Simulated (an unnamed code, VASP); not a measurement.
# In3GaAs4 in VASP and in the unnamed code

File POSCAR:

```
In3GaAs4
1.0
   -2.9694789598      2.9694789598      5.9299407334
    2.9694789598     -2.9694789598      5.9299407334
    2.9694789598      2.9694789598     -5.9299407334
Ga As In
1 4 3
Direct
    0.0000000000      0.0000000000      0.0000000000
    0.3570080130      0.3570080130      0.4741751742
    0.1171671612      0.6429919870      0.0000000000
    0.8828328388      0.8828328388      0.5258248258
    0.6429919870      0.1171671612      0.0000000000
    0.7500000000      0.2500000000      0.5000000000
    0.5000000000      0.5000000000      0.0000000000
    0.2500000000      0.7500000000      0.5000000000
```

INCAR.step1

```
  PREC = Accurate
  ENCUT = 520
  ISMEAR = -1
  SIGMA = 0.02
  LREAL = F
  LASPH = T
  NELM = 80
  NBANDS = 46
  GGA = PE
  ALGO = Normal
  EDIFF = 1E-4
  LWAVE = T
  LCHARG = F
```

The input INCAR.step2:

```
  PREC = Accurate
  ENCUT = 520
  EDIFF = 1E-6
  ISMEAR = -1
  SIGMA = 0.02
  LREAL = F
  LASPH = T
  NELM = 80
  ALGO = Normal
  ISIF = 2
  LWAVE = F
  LCHARG = F
  METAGGA = R2SCAN
  LMIXTAU = T
  NBANDS = 46
  ISTART = 1
```

KPOINTS

```
regular mesh
0
Gamma
  6 6 6
```

Input for the unnamed code:

```yaml
crystal:
  lattice:
    - [-2.9694789598, 2.9694789598, 5.9299407334]
    - [2.9694789598, -2.9694789598, 5.9299407334]
    - [2.9694789598, 2.9694789598, -5.9299407334]
  atoms:
    - { symbol: Ga, position: [0.0, 0.0, 0.0] }
    - { symbol: As, position: [0.357008013, 0.357008013, 0.4741751742] }
    - { symbol: In, position: [0.75, 0.25, 0.5] }
    - { symbol: As, position: [0.1171671612, 0.642991987, 0.0] }
    - { symbol: In, position: [0.5, 0.5, 0.0] }
    - { symbol: As, position: [0.8828328388, 0.8828328388, 0.5258248258] }
    - { symbol: In, position: [0.25, 0.75, 0.5] }
    - { symbol: As, position: [0.642991987, 0.1171671612, 0.0] }
kpoints:
  mp_grid: { grid: [6, 6, 6] }
hamiltonian:
  xc: r2scan
scf:
  occupations: { method: fermi_dirac, width: 0.02 }
  n_extra_bands: 6
output:
  forces: true
  stress: true
  eigenvalues: true
```

Alike in both runs: task single point; functional r2SCAN; k mesh 6 × 6 × 6; occupations fermi-dirac, width 0.02 eV; no spin polarisation.

|  | VASP | unnamed code |
| --- | --- | --- |
| version | VASP 6.6.1 | unnamed code |
| potentials or method | VASP PAW PBE potentials, release 64 (Ga_d, As, In_d) | plane waves, PAW |
| plane-wave cutoff (eV) | 520 | 500 |
| valence electrons in the cell | 72 | 112 |

|  | VASP | unnamed code | unnamed code less VASP |
| --- | --- | --- | --- |
| pressure (GPa) | 2.0 | 2.0 | -0.02 |
| rms of the force components (eV/Å) | 0.007 | 0.008 | +0.0019 |

VASP's potentials were made for PBE, not for r2SCAN. VASP's potentials hold 72 valence electrons a cell and the unnamed code's 112, so a difference there can come from the potentials and not from the codes.

Run times:

- unnamed code: 37 s of wall time on 2 threads of an Arm Neoverse V2, started by `dft run input.yaml --threads 2 --pin off --max-ram 3686MiB --backend cpu --events-out ev --progress --plain --runs-dir out`.

Each run was timed once on a shared host, so it is rough. A run may also have computed things that aren't shown. The unnamed code was a development build.
